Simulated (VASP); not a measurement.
# KTaO3 (Pmmm) in VASP: a series of runs

KTaO3 is run at these levels: PBEsol; tasks: single point.

All numbers are computed with VASP 6.6.1; they aren't measurements. Logs are shortened: lines on timing, memory, paths and dates and some standing lists are left out, and cuts for length are marked.

## Step 1: The cell of the first run

The structure is orthorhombic, space group Pmmm (No. 47). The conventional cell has a = 3.388 Å, b = 3.766 Å, c = 3.985 Å, α = 90.00°, β = 90.00°, γ = 90.00°. K (site symmetry mmm) has 12 O at 2.53 to 2.74 Å and 8 Ta at 3.22 Å and 2 K at 3.39 Å within 3.4 Å. Within 2.3 Å of Ta (site symmetry mmm) lie 6 O at 1.69 to 1.99 Å. O (site symmetry mmm) has 2 Ta at 1.69 Å within 2.3 Å. O (site symmetry mmm) has 2 Ta at 1.99 Å and 4 K at 2.53 Å and 8 O at 2.62 to 2.74 Å within 2.8 Å. O (site symmetry mmm) has 2 Ta at 1.88 Å and 8 O at 2.53 to 2.74 Å and 4 K at 2.62 Å within 2.8 Å.

## Step 2: Single point, PBEsol (normal strain along x -0.1500, normal strain along z -0.0550)

Input file INCAR:

```
SYSTEM = KTaO3
ALGO = Normal
EDIFF = 1E-6
ENCUT = 700
GGA = PS
GGA_COMPAT = .False.
ISIF = 2
ISMEAR = 0
LASPH = .True.
LCHARG = .False.
LREAL = .False.
LWAVE = .False.
NBANDS = 28
NELM = 120
PREC = Accurate
SIGMA = 0.05
```

Input file KPOINTS:

```
k-points
0
Gamma
  8 8 8
  0 0 0
```

Input file POSCAR:

```
KTaO3
1.0
    3.3875543774      0.0000000000      0.0000000000
    0.0000000000      3.9853580911      0.0000000000
    0.0000000000      0.0000000000      3.7661633961
K Ta O
1 1 3
Direct
    0.5000000000      0.5000000000      0.5000000000
    0.0000000000      0.0000000000      0.0000000000
    0.5000000000      0.0000000000      0.0000000000
    0.0000000000      0.5000000000      0.0000000000
    0.0000000000      0.0000000000      0.5000000000
```

Potentials or basis: VASP PAW PBE potentials, release 64 (K_sv, Ta_sv_GW, O).

On the command line:

```bash
$ cat potpaw_PBE.64/K_sv/POTCAR potpaw_PBE.64/Ta_sv_GW/POTCAR potpaw_PBE.64/O/POTCAR > POTCAR
$ mpirun -np 1 vasp_std > vasp.out
```

OUTCAR:

```text
SYSTEM = KTaO3
   EDIFF = 1E-6
   ENCUT = 700
   GGA = PS
   ISIF = 2
   ISMEAR = 0
   LASPH = .True.
   LREAL = .False.
   NELM = 120
   PREC = Accurate

 ion  position               nearest neighbor table
   1  0.500  0.500  0.500-   4 2.53   4 2.53   4 2.53   4 2.53   5 2.62   5 2.62   5 2.62   5 2.62
                             3 2.74   3 2.74   3 2.74   3 2.74   2 3.22   2 3.22   2 3.22   2 3.22
   2  0.000  0.000  0.000-   3 1.69   3 1.69   5 1.88   5 1.88   4 1.99   4 1.99   1 3.22   1 3.22
                             1 3.22   1 3.22   1 3.22   1 3.22   1 3.22   1 3.22
   3  0.500  0.000  0.000-   2 1.69   2 1.69   1 2.74   1 2.74   1 2.74   1 2.74
   4  0.000  0.500  0.000-   2 1.99   2 1.99   1 2.53   1 2.53   1 2.53   1 2.53
   5  0.000  0.000  0.500-   2 1.88   2 1.88   1 2.62   1 2.62   1 2.62   1 2.62

  LATTYP: Found a simple orthorhombic cell.
 ALAT       =     3.3875543774
 B/A-ratio  =     1.1117647059
 C/A-ratio  =     1.1764705882

  Lattice vectors:

 A1 = (  -3.3875543774,   0.0000000000,   0.0000000000)
 A2 = (   0.0000000000,   0.0000000000,   3.7661633961)
 A3 = (   0.0000000000,   3.9853580911,   0.0000000000)

Analysis of symmetry for initial positions (statically):
=====================================================================
 Subroutine PRICEL returns:
 Original cell was already a primitive cell.

 Routine SETGRP: Setting up the symmetry group for a
 simple orthorhombic supercell.

 Subroutine GETGRP returns: Found  8 space group operations
 (whereof  8 operations were pure point group operations)
 out of a pool of  8 trial point group operations.

The static configuration has the point symmetry D_2h.

Analysis of symmetry for dynamics (positions and initial velocities):
=====================================================================
 Subroutine PRICEL returns:
 Original cell was already a primitive cell.

 Routine SETGRP: Setting up the symmetry group for a
 simple orthorhombic supercell.

 Subroutine GETGRP returns: Found  8 space group operations
 (whereof  8 operations were pure point group operations)
 out of a pool of  8 trial point group operations.

The dynamic configuration has the point symmetry D_2h.

 Subroutine INISYM returns: Found  8 space group operations
 (whereof  8 operations are pure point group operations),
 and found     1 'primitive' translations

[... 98 lines left out ...]
   ENCUT  =  700.0 eV  51.45 Ry    7.17 a.u.   7.31  8.60  8.12*2*pi/ulx,y,z
   NELM   =    120;   NELMIN=  2; NELMDL= -5     # of ELM steps
   EDIFF  = 0.1E-05   stopping-criterion for ELM
   LREAL  =      F    real-space projection
   EDIFFG = 0.1E-04   stopping-criterion for IOM
   NSW    =      0    number of steps for IOM
   IBRION =     -1    ionic relax: 0-MD 1-quasi-New 2-CG
   NFREE  =      0    steps in history (QN), initial steepest desc. (CG)
   ISIF   =      2    stress and relaxation
   ISYM   =      2    0-nonsym 1-usesym 2-fastsym
   POTIM  = 0.5000    time-step for ionic-motion
   TEBEG  =    0.0;   TEEND  =   0.0 temperature during run
   PSTRESS=    0.0 pullay stress
   NELECT =      40.0000    total number of electrons
   NUPDOWN=      -1.0000    fix difference up-down
   EMIN   =  10.00;   EMAX   =-10.00  energy-range for DOS
   EFERMI =   0.00;   METHOD = LEGACY
   ISMEAR =     0;   SIGMA  =   0.05  broadening in eV -4-tet -1-fermi 0-gaus
   EFERMI_NEDOS =   21; number of points for ismear=-14 and -15
   IALGO  =     38    algorithm
   IMIX   =      4    mixing-type and parameters
     AMIX     =   0.40;   BMIX     =  1.00
     AMIX_MAG =   1.60;   BMIX_MAG =  1.00
  volume/ion in A,a.u.               =      10.17        68.62
  Fermi-wavevector in a.u.,A,eV,Ry     =   1.511276  2.855898 31.075113  2.283956
  Thomas-Fermi vector in A             =   2.621355
   LORBIT       =      0    0 simple, 1 ext, 2 COOP (PROOUT), +10 PAW based schemes
   GGA     = PS    functional components
   LHFCALC =     F    Hartree Fock is set to
   AEXX    =    0.0000 exact exchange contribution
   IVDW    =     0    specifies the selected vdW correction
   LEPSILON=     F    determine dielectric tensor
   LRPA    =     F    only Hartree local field effects (RPA)
 non-spin polarized calculation
 Gauss-broadening in eV      SIGMA  =   0.05
  energy-cutoff  :      700.00
  volume of cell :       50.85
 maximum number of plane-waves:      2188
 NGX is ok and might be reduce to    30

 number of electron      39.9999999 magnetization

 Free energy of the ion-electron system (eV)
  ---------------------------------------------------
  ext. energy  EPLUGINS =         0.00000000
  ---------------------------------------------------
  free energy    TOTEN  =       -41.14713251 eV

  energy without entropy =      -41.14713251  energy(sigma->0) =      -41.14713251

 E-fermi :   5.9366     XC(G=0): -12.4860

 val. band max:        5.6509518958   @ k =   0.0000   0.0000   0.0000
 cond. band min:       7.3315023741   @ k =   0.0000   0.0000   0.0000
 fundamental gap:      1.6805504784
 Fermi energy:         5.9366496346

 k-point     1 :       0.0000    0.0000    0.0000
  band No.  band energies     occupation
      1     -61.0525      2.00000
      2     -28.6227      2.00000
      3     -27.9034      2.00000
      4     -27.7408      2.00000
      5     -21.9086      2.00000
      6     -14.3295      2.00000
[... 733 lines left out ...]
     27      16.9358      0.00000
     28      17.3704      0.00000

 [... further k-points ...]

------------------------ aborting loop because EDIFF is reached ----------------------------------------

  FORCE on cell =-STRESS in cart. coord.  units (eV):
  Direction    XX          YY          ZZ          XY          YZ          ZX
  --------------------------------------------------------------------------------------
  -------------------------------------------------------------------------------------
  Total       56.2283227      7.7556570     19.7309416      0.0000000      0.0000000      0.0000000
  in kB     1771.7927821    244.3860391    621.7354218      0.0000000      0.0000000      0.0000000
  external PRESSURE =     879.3047477 kB  Pullay stress =       0.0000000 kB

 VOLUME and BASIS-vectors are now :
 -----------------------------------------------------------------------------
  energy-cutoff  :      700.00
  volume of cell :       50.85
      direct lattice vectors                 reciprocal lattice vectors
     3.387554377  0.000000000  0.000000000     0.295198213  0.000000000  0.000000000
     0.000000000  3.985358091  0.000000000     0.000000000  0.250918481  0.000000000
     0.000000000  0.000000000  3.766163396     0.000000000  0.000000000  0.265522203

 POSITION                                       TOTAL-FORCE (eV/Angst)
 -----------------------------------------------------------------------------------
      1.69378      1.99268      1.88308         0.000000      0.000000      0.000000
      0.00000      0.00000      0.00000         0.000000      0.000000      0.000000
      1.69378      0.00000      0.00000         0.000000      0.000000      0.000000
      0.00000      1.99268      0.00000         0.000000      0.000000      0.000000
      0.00000      0.00000      1.88308         0.000000      0.000000      0.000000
 -----------------------------------------------------------------------------------
    total drift:                                0.000000     -0.000000      0.000000

  FREE ENERGIE OF THE ION-ELECTRON SYSTEM (eV)
  ---------------------------------------------------
  free  energy   TOTEN  =       -41.1471325071 eV

  energy  without entropy=      -41.1471325071  energy(sigma->0) =      -41.14713251
```

OSZICAR:

```text
N       E                     dE             d eps       ncg     rms          rms(c)
DAV:   1     0.404870406387E+03    0.40487E+03   -0.27711E+04  7000   0.186E+03
DAV:   2    -0.262494126839E+02   -0.43112E+03   -0.41522E+03  8548   0.442E+02
DAV:   3    -0.492326709996E+02   -0.22983E+02   -0.22858E+02  9272   0.105E+02
[... 11 lines left out ...]
DAV:  15    -0.411472321478E+02    0.14347E-03   -0.33612E-03  8368   0.407E-01    0.446E+00
DAV:  16    -0.411471425053E+02    0.89642E-04   -0.26685E-04  8692   0.119E-01    0.472E+00
DAV:  17    -0.411471347325E+02    0.77728E-05   -0.61086E-05  8836   0.587E-02    0.781E-01
DAV:  18    -0.411471332216E+02    0.15109E-05   -0.79495E-06  9456   0.178E-02    0.389E-02
DAV:  19    -0.411471325071E+02    0.71452E-06   -0.95983E-07  5120   0.655E-03
   1 F= -.41147133E+02 E0= -.41147133E+02  d E =-.364679E-18
```

Wall time 6.7 min (1 thread of Intel Xeon Platinum 8375C at 2.90GHz (Ice Lake), shared host); peak memory 0.39 GiB.

What came out:

```yaml
Free_energy: -41.1471 eV
Pressure: 87.9 GPa
Band_gap_on_the_k_mesh: 1.68 eV
```

Caveat: the cell differs from its parent crystal (normal strain along x -0.1500, normal strain along z -0.0550); the stress differs along the axes, from 24 to 177 GPa; the PAW data sets were made with another functional, which shifts forces and pressure a little; spin-orbit coupling is left out, which moves the levels of the heavy elements.

## Step 3: Single point, PBEsol (normal strain along x -0.1500, normal strain along z -0.1100)

Input file INCAR:

```
SYSTEM = KTaO3
ALGO     = Normal         ! electronic algorithm
EDIFF    = 1E-6           ! SCF threshold, eV
ENCUT    = 700            ! plane-wave cutoff, eV
GGA      = PS             ! functional
GGA_COMPAT= .False.      
ISIF     = 2              ! what is computed and relaxed
ISMEAR   = 0              ! smearing method
LASPH    = .True.         ! aspherical terms in the spheres
LCHARG   = .False.        ! write CHGCAR
LREAL    = .False.        ! projectors in reciprocal space
LWAVE    = .False.        ! write WAVECAR
NBANDS   = 28             ! bands
NELM     = 120            ! most SCF steps
PREC     = Accurate       ! precision mode
SIGMA    = 0.05           ! smearing width, eV
```

KPOINTS is that of step 2.

Changes to POSCAR since step 2:

```diff
@@ -4,3 +4,3 @@
     0.0000000000      3.9853580911      0.0000000000
-    0.0000000000      0.0000000000      3.7661633961
+    0.0000000000      0.0000000000      3.5469687011
 K Ta O
```

Potentials or basis: VASP PAW PBE potentials, release 64 (K_sv, Ta_sv_GW, O).

On the command line:

```bash
$ cat potpaw_PBE.64/K_sv/POTCAR potpaw_PBE.64/Ta_sv_GW/POTCAR potpaw_PBE.64/O/POTCAR > POTCAR
$ mpirun -np 1 vasp_std > vasp.out
```

It took 2.7 min on 1 thread of Intel Xeon 6975P-C (Granite Rapids), shared host; peak memory 0.37 GiB.

The run converged. Its results:

* Free energy: -39.3562 eV
* Pressure: 123.1 GPa
* Band gap on the k mesh: 1.67 eV

Stress tensor (GPa, compression positive):
```
199.29   0.00   0.00
  0.00  33.15   0.00
  0.00   0.00 136.94
```

Levels at points of the mesh, in eV from the valence-band top:
| k point | band 18 | band 19 | band 20 | band 21 | band 22 | band 23 |
| --- | --- | --- | --- | --- | --- | --- |
| (0.00, 0.00, 0.00) | -1.26 | -0.61 | 0.00 | 1.67 | 1.85 | 2.05 |
| (0.50, 0.00, 0.00) | -2.54 | -1.42 | -0.78 | 2.23 | 7.68 | 7.77 |
| (0.00, 0.50, 0.00) | -2.44 | -0.85 | -0.10 | 2.21 | 4.77 | 4.79 |
| (0.50, 0.50, 0.00) | -2.72 | -1.08 | -1.03 | 4.95 | 7.73 | 8.37 |
| (0.00, 0.00, 0.50) | -2.22 | -1.48 | -0.08 | 2.24 | 6.74 | 6.76 |
| (0.50, 0.00, 0.50) | -1.39 | -1.29 | -0.86 | 6.87 | 7.75 | 8.24 |
| (0.00, 0.50, 0.50) | -3.26 | -0.99 | -0.21 | 4.90 | 6.76 | 7.45 |
| (0.50, 0.50, 0.50) | -0.81 | -0.57 | -0.57 | 8.00 | 8.11 | 8.25 |

Caveat: the cell differs from its parent crystal (normal strain along x -0.1500, normal strain along z -0.1100); the stress differs along the axes, from 33 to 199 GPa; the PAW data sets were made with another functional, which shifts forces and pressure a little; spin-orbit coupling is left out, which moves the levels of the heavy elements. A k mesh can miss the band edges.
